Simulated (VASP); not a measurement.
# InAs (F-43m) in VASP: a series of runs

InAs is run at these levels: PBEsol; tasks: relaxation of cell and atoms, single point.

Everything below comes from runs of VASP 6.6.1. Logs are shortened: lines on timing, memory, paths and dates and some standing lists are left out, and cuts for length are marked.

### 1 The cell of the first run

The structure is cubic, space group F-43m (No. 216). The conventional cell has a = 5.779 Å, b = 5.779 Å, c = 5.779 Å, α = 90.00°, β = 90.00°, γ = 90.00°. In (site symmetry -43m) has 4 As at 2.50 Å within 3.3 Å. As (site symmetry -43m) has 4 In at 2.50 Å within 3.3 Å.

### 2 Relaxation of cell and atoms, PBEsol, target pressure 12.5 GPa, at which the enthalpy is minimised

INCAR reads:

```
SYSTEM = InAs
ALGO     = Normal         ! electronic algorithm
EDIFF    = 1E-7           ! SCF threshold, eV
EDIFFG   = -0.002         ! ionic threshold
ENCUT    = 500            ! plane-wave cutoff, eV
GGA      = PS             ! functional
GGA_COMPAT= .FALSE.      
IBRION   = 2              ! ionic algorithm
ISIF     = 3              ! what is computed and relaxed
ISMEAR   = 0              ! smearing method
LASPH    = .TRUE.         ! aspherical terms in the spheres
LCHARG   = .FALSE.        ! write CHGCAR
LREAL    = .FALSE.        ! projectors in reciprocal space
LWAVE    = .FALSE.        ! write WAVECAR
NELM     = 120            ! most SCF steps
NELMIN   = 4            
NSW      = 100            ! ionic steps
PREC     = Accurate       ! precision mode
PSTRESS  = 125.0        
SIGMA    = 0.02           ! smearing width, eV
```

KPOINTS reads:

```
k-points
0
G
  10 10 10
  0 0 0
```

POSCAR reads:

```
InAs
1.0
    0.0000000000      2.8896760135      2.8896760135
    2.8896760135      0.0000000000      2.8896760135
    2.8896760135      2.8896760135      0.0000000000
In As
1 1
Direct
    0.0000000000      0.0000000000      0.0000000000
    0.2500000000      0.2500000000      0.2500000000
```

Potentials or basis: VASP PAW PBE potentials, release 64 (In_d, As).

The run is started by

```sh
cat potpaw_PBE.64/In_d/POTCAR potpaw_PBE.64/As/POTCAR > POTCAR
mpirun -np 1 vasp_std > vasp.out
```

OUTCAR:

```text
SYSTEM = InAs
   EDIFF = 1E-7
   EDIFFG = -0.002
   ENCUT = 500
   GGA = PS
   IBRION = 2
   ISIF = 3
   ISMEAR = 0
   LASPH = .TRUE.
   LREAL = .FALSE.
   NELM = 120
   NELMIN = 4
   NSW = 100
   PREC = Accurate
   PSTRESS = 125.0

 ion  position               nearest neighbor table
   1  0.000  0.000  0.000-   2 2.50   2 2.50   2 2.50   2 2.50
   2  0.250  0.250  0.250-   1 2.50   1 2.50   1 2.50   1 2.50

  LATTYP: Found a face centered cubic cell.
 ALAT       =     5.7793520270

  Lattice vectors:

 A1 = (   0.0000000000,   2.8896760135,   2.8896760135)
 A2 = (   2.8896760135,   0.0000000000,   2.8896760135)
 A3 = (   2.8896760135,   2.8896760135,   0.0000000000)

Analysis of symmetry for initial positions (statically):
=====================================================================
 Subroutine PRICEL returns:
 Original cell was already a primitive cell.

 Routine SETGRP: Setting up the symmetry group for a
 face centered cubic supercell.

 Subroutine GETGRP returns: Found 24 space group operations
 (whereof 24 operations were pure point group operations)
 out of a pool of 48 trial point group operations.

The static configuration has the point symmetry T_d .

Analysis of symmetry for dynamics (positions and initial velocities):
=====================================================================
 Subroutine PRICEL returns:
 Original cell was already a primitive cell.

 Routine SETGRP: Setting up the symmetry group for a
 face centered cubic supercell.

 Subroutine GETGRP returns: Found 24 space group operations
 (whereof 24 operations were pure point group operations)
 out of a pool of 48 trial point group operations.

The dynamic configuration has the point symmetry T_d .

 Subroutine INISYM returns: Found 24 space group operations
 (whereof 24 operations are pure point group operations),
 and found     1 'primitive' translations

----------------------------------------------------------------------------------------

                                     Primitive cell

  volume of cell :      48.2589

  direct lattice vectors                    reciprocal lattice vectors
     0.000000000  2.889676013  2.889676013    -0.173029778  0.173029778  0.173029778
     2.889676013  0.000000000  2.889676013     0.173029778 -0.173029778  0.173029778
     2.889676013  2.889676013  0.000000000     0.173029778  0.173029778 -0.173029778

  length of vectors
     4.086619009  4.086619009  4.086619009     0.299696367  0.299696367  0.299696367

  position of ions in fractional coordinates (direct lattice)
     0.000000000  0.000000000  0.000000000
     0.250000000  0.250000000  0.250000000

  ion indices of the primitive-cell ions
   primitive index   ion index
                 1           1
                 2           2

----------------------------------------------------------------------------------------

 KPOINTS: k-points

Automatic generation of k-mesh.
 Grid dimensions read from file:
 generate k-points for:   10   10   10

 Generating k-lattice:

  Cartesian coordinates                     Fractional coordinates (reciprocal lattice)
    -0.017302978  0.017302978  0.017302978     0.100000000  0.000000000  0.000000000
     0.017302978 -0.017302978  0.017302978     0.000000000  0.100000000  0.000000000
     0.017302978  0.017302978 -0.017302978     0.000000000  0.000000000  0.100000000

  Length of vectors
     0.029969637  0.029969637  0.029969637

  Shift w.r.t. Gamma in fractional coordinates (k-lattice)
     0.000000000  0.000000000  0.000000000

 Subroutine IBZKPT returns following result:
 ===========================================

 Found     47 irreducible k-points:

 Following reciprocal coordinates:
            Coordinates               Weight
  0.000000  0.000000  0.000000      1.000000
  0.100000  0.000000  0.000000      8.000000
  0.200000  0.000000  0.000000      8.000000
  0.300000  0.000000  0.000000      8.000000
  0.400000  0.000000  0.000000      8.000000
  0.500000  0.000000  0.000000      4.000000
[... 16 lines left out ...]
  0.300000  0.300000  0.000000      6.000000
  0.400000  0.300000  0.000000     24.000000
 [... further k-points ...]
   k-points           NKPTS =     47   k-points in BZ     NKDIM =     47   number of bands    NBANDS=     13
   number of dos      NEDOS =    301   number of ions     NIONS =      2
   total plane-waves  NPLWV =  27000
   dimension x,y,z NGX =    30 NGY =   30 NGZ =   30
   dimension x,y,z NGXF=    60 NGYF=   60 NGZF=   60
   ions per type =               1   1
   NGX,Y,Z   is equivalent  to a cutoff of  12.20, 12.20, 12.20 a.u.
   NGXF,Y,Z  is equivalent  to a cutoff of  24.41, 24.41, 24.41 a.u.
 SYSTEM =  InAs
   PREC   = accura    normal or accurate (medium, high low for compatibility)
   ISTART =      0    job   : 0-new  1-cont  2-samecut
   ICHARG =      2    charge: 1-file 2-atom 10-const
   ISPIN  =      1    spin polarized calculation?
   LNONCOLLINEAR =      F non collinear calculations
   LSORBIT =      F    spin-orbit coupling
   LASPH  =      T    aspherical Exc in radial PAW
   ENCUT  =  500.0 eV  36.75 Ry    6.06 a.u.   7.45  7.45  7.45*2*pi/ulx,y,z
   NELM   =    120;   NELMIN=  4; NELMDL= -5     # of ELM steps
   EDIFF  = 0.1E-06   stopping-criterion for ELM
   LREAL  =      F    real-space projection
   EDIFFG = -.2E-02   stopping-criterion for IOM
   NSW    =    100    number of steps for IOM
   IBRION =      2    ionic relax: 0-MD 1-quasi-New 2-CG
   NFREE  =      1    steps in history (QN), initial steepest desc. (CG)
   ISIF   =      3    stress and relaxation
   ISYM   =      2    0-nonsym 1-usesym 2-fastsym
   POTIM  = 0.5000    time-step for ionic-motion
   TEBEG  =    0.0;   TEEND  =   0.0 temperature during run
   PSTRESS=  125.0 pullay stress
   NELECT =      18.0000    total number of electrons
   NUPDOWN=      -1.0000    fix difference up-down
   EMIN   =  10.00;   EMAX   =-10.00  energy-range for DOS
   EFERMI =   0.00;   METHOD = LEGACY
   ISMEAR =     0;   SIGMA  =   0.02  broadening in eV -4-tet -1-fermi 0-gaus
   EFERMI_NEDOS =   21; number of points for ismear=-14 and -15
   IALGO  =     38    algorithm
   IMIX   =      4    mixing-type and parameters
     AMIX     =   0.40;   BMIX     =  1.00
     AMIX_MAG =   1.60;   BMIX_MAG =  1.00
  volume/ion in A,a.u.               =      24.13       162.83
  Fermi-wavevector in a.u.,A,eV,Ry     =   1.178437  2.226924 18.894610  1.388715
  Thomas-Fermi vector in A             =   2.314766
   LORBIT       =      0    0 simple, 1 ext, 2 COOP (PROOUT), +10 PAW based schemes
   GGA     = PS    functional components
   LHFCALC =     F    Hartree Fock is set to
   AEXX    =    0.0000 exact exchange contribution
   IVDW    =     0    specifies the selected vdW correction
   LEPSILON=     F    determine dielectric tensor
   LRPA    =     F    only Hartree local field effects (RPA)
 conjugate gradient relaxation of ions
 non-spin polarized calculation
 Gauss-broadening in eV      SIGMA  =   0.02
  energy-cutoff  :      500.00
  volume of cell :       48.26
 maximum number of plane-waves:      1243
 NGX is ok and might be reduce to    30

--------------------------------------- Ionic step        1  -------------------------------------------

 number of electron      18.0000007 magnetization

 Free energy of the ion-electron system (eV)
  ---------------------------------------------------
  ext. energy  EPLUGINS =         0.00000000
  ---------------------------------------------------
  free energy    TOTEN  =        -8.20810486 eV

  energy without entropy =       -8.20810486  energy(sigma->0) =       -8.20810486

------------------------ aborting loop because EDIFF is reached ----------------------------------------

  FORCE on cell =-STRESS in cart. coord.  units (eV):
  Direction    XX          YY          ZZ          XY          YZ          ZX
  --------------------------------------------------------------------------------------
  -------------------------------------------------------------------------------------
  Total        3.8158102      3.8158102      3.8158102      0.0000000      0.0000000      0.0000000
  in kB      126.6834541    126.6834541    126.6834541      0.0000000      0.0000000      0.0000000
  external PRESSURE =       1.6834541 kB  Pullay stress =     125.0000000 kB
[... 61 lines left out ...]
  enthalpy is  TOTEN    =        -4.4429620679 eV   P V=        3.7789356389

--------------------------------------- Ionic step        3  -------------------------------------------

 number of electron      18.0000007 magnetization

 Free energy of the ion-electron system (eV)
  ---------------------------------------------------
  ext. energy  EPLUGINS =         0.00000000
  ---------------------------------------------------
  free energy    TOTEN  =        -8.21377535 eV

  energy without entropy =       -8.21377535  energy(sigma->0) =       -8.21377535

 E-fermi :   5.9392     XC(G=0):  -9.8832

 val. band max:        5.8513887550   @ k =   0.0000   0.0000   0.0000
 cond. band min:       6.2493346602   @ k =   0.0000   0.0000   0.0000
 fundamental gap:      0.3979459052
 Fermi energy:         5.9392347713

 k-point     1 :       0.0000    0.0000    0.0000
  band No.  band energies     occupation
      1      -8.8444      2.00000
      2      -8.8444      2.00000
      3      -8.8444      2.00000
      4      -8.6485      2.00000
      5      -8.6485      2.00000
      6      -7.0117      2.00000
      7       5.8514      2.00000
      8       5.8514      2.00000
      9       5.8514      2.00000
     10       6.2493      0.00000
     11       9.7345      0.00000
     12       9.7345      0.00000
     13       9.7345      0.00000
[... 353 lines left out ...]
 k-point    24 :       0.4000    0.3000    0.0000
  band No.  band energies     occupation
      1      -9.0892      2.00000
      2      -8.7482      2.00000
      3      -8.7435      2.00000
      4      -8.6969      2.00000
      5      -8.6214      2.00000
      6      -5.1302      2.00000
      7       0.4477      2.00000
      8       3.1463      2.00000
      9       3.4727      2.00000
     10       7.6396      0.00000
     11       8.6808      0.00000
     12      12.9215      0.00000
     13      13.7128      0.00000

 [... further k-points ...]

------------------------ aborting loop because EDIFF is reached ----------------------------------------

  FORCE on cell =-STRESS in cart. coord.  units (eV):
  Direction    XX          YY          ZZ          XY          YZ          ZX
  --------------------------------------------------------------------------------------
  -------------------------------------------------------------------------------------
  Total        3.7722832      3.7722832      3.7722832      0.0000000      0.0000000      0.0000000
  in kB      125.0512856    125.0512856    125.0512856      0.0000000      0.0000000      0.0000000
  external PRESSURE =       0.0512856 kB  Pullay stress =     125.0000000 kB
[... 17 lines left out ...]
  FREE ENERGIE OF THE ION-ELECTRON SYSTEM (eV)
  ---------------------------------------------------
  free  energy   TOTEN  =        -8.2137753530 eV

  energy  without entropy=       -8.2137753530  energy(sigma->0) =       -8.21377535

  enthalpy is  TOTEN    =        -4.4430391806 eV   P V=        3.7707361724

 reached required accuracy - stopping structural energy minimisation
```

Run time: 66 s. Hardware: 1 thread of Intel Xeon 8481C, shared host; peak memory 0.19 GiB.

What came out:

* Free energy: -8.2138 eV
* Relaxed volume: 24.17 Å³/atom
* Relaxed cell: a = 4.089 Å, b = 4.089 Å, c = 4.089 Å, α = 60.00°, β = 60.00°, γ = 60.00°
* Space group after relaxing (to 0.1 Å): F-43m (No. 216)
* Energy change on relaxing (the run minimises the enthalpy): -2.8 meV/atom
* Ionic steps: 3
* Pressure after relaxing: 12.5 GPa
* Band gap on the k mesh: 0.40 eV

The path:
```tsv
step	energy change (eV)	largest force (eV/Å)	pressure (GPa)	volume (Å³)
1	0.0000	0.0000	12.67	48.26
2	-0.0138	0.0000	12.27	48.44
3	-0.0057	0.0000	12.51	48.33
```

Final structure:
```
In As
1.0
     0.00000    2.89112    2.89112
     2.89112    0.00000    2.89112
     2.89112    2.89112    0.00000
In As
1 1
Direct
  0.00000 0.00000 0.00000
  0.25000 0.25000 0.25000
```

Caveat: the cell is relaxed towards a set pressure, so the run minimises the enthalpy, not the energy; semilocal functionals underestimate gaps, and a narrow one can read as zero; the PAW data sets were made with another functional, which shifts forces and pressure a little; spin-orbit coupling is left out, which moves the levels of the heavy elements.

### 3 Single point, PBEsol

This run uses another cell than the first one, of 25.37 Å³/atom.

INCAR reads:

```
PREC = Accurate ; ENCUT = 500
EDIFF = 1E-6 ; ISMEAR = 0
SIGMA = 0.01 ; LREAL = F
LASPH = T ; NELM = 120
ALGO = Normal ; ISIF = 2
LWAVE = F ; LCHARG = T
GGA = PS ; LELF = T
LVHAR = T ; NBANDS = 16
GGA_COMPAT = F
```

KPOINTS reads:

```
regular mesh
0
Gamma
  10 10 10
```

POSCAR reads:

```
InAs
1.0
    0.0000000000      2.9385323406      2.9385323406
    2.9385323406      0.0000000000      2.9385323406
    2.9385323406      2.9385323406      0.0000000000
In As
1 1
Direct
    0.0000000000      0.0000000000      0.0000000000
    0.2500000000      0.2500000000      0.2500000000
```

Potentials or basis: VASP PAW PBE potentials, release 64 (In_d, As).

The run is started by

```sh
cat potpaw_PBE.64/In_d/POTCAR potpaw_PBE.64/As/POTCAR > POTCAR
mpirun -np 1 vasp_std > vasp.out
```

Run time: 34 s. Hardware: 1 thread of Intel Xeon 8481C, shared host; peak memory 0.19 GiB.

It converged, with:

```
Free energy            : -8.3648 eV
Pressure               : 7.6 GPa
Band gap on the k mesh : 0.15 eV
```

Levels at points of the mesh, in eV from the valence-band top:
| k point | band 6 | band 7 | band 8 | band 9 | band 10 | band 11 | band 12 | band 13 |
| --- | --- | --- | --- | --- | --- | --- | --- | --- |
| (0.00, 0.00, 0.00) | -12.49 | 0.00 | 0.00 | 0.00 | 0.15 | 3.88 | 3.88 | 3.88 |
| (0.50, 0.00, 0.00) | -10.71 | -6.29 | -1.13 | -1.13 | 1.06 | 4.66 | 4.66 | 6.78 |
| (0.50, 0.50, 0.00) | -10.07 | -6.28 | -2.65 | -2.65 | 1.28 | 1.97 | 9.65 | 9.82 |

Caveat: the cell stands under pressure; semilocal functionals underestimate gaps, and a narrow one can read as zero; the PAW data sets were made with another functional, which shifts forces and pressure a little; spin-orbit coupling is left out, which moves the levels of the heavy elements.

[end of part 1 of 2]
